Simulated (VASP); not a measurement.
# Zn: electric field gradients with PBE

The system is Zn.

```
Zn
1.0
     0.00000    1.97987    1.97987
     1.97987    0.00000    1.97987
     1.97987    1.97987    0.00000
Zn
1
Direct
  0.00000 0.00000 0.00000
```

This isn't the form of Zn at room conditions, which is hcp.

```
Program                : VASP 6.6.1
Task                   : electric field gradients
Functional             : PBE
Potentials or basis    : VASP PAW PBE potentials, release 64 (Zn)
Cutoff                 : 400 eV
k mesh                 : 15 × 15 × 15
Occupations            : fermi-dirac, width 0.05 eV
Spin                   : no spin polarisation
Dipole correction      : no
Further INCAR settings : ALGO = Normal; EDIFF = 1e-08; NBANDS = 12
```

| Property | Result |
| --- | --- |
| Pressure | -1.9 GPa |
| Band gap on the k mesh | zero (bands 6 and 7 overlap by 3.04 eV) |
| Largest electric field gradient by atom | under 0.05 V/Å² on every atom |

Levels at points of the mesh, in eV from the Fermi level:
| k point | band 4 | band 5 | band 6 | band 7 | band 8 | band 9 |
| --- | --- | --- | --- | --- | --- | --- |
| (0.00, 0.00, 0.00) | -7.52 | -7.15 | -7.15 | 17.99 | 17.99 | 17.99 |

Run time: 13 s on 1 thread of Intel(R) Xeon(R) Processor (Emerald Rapids) (shared host), peak memory 0.12 GiB.
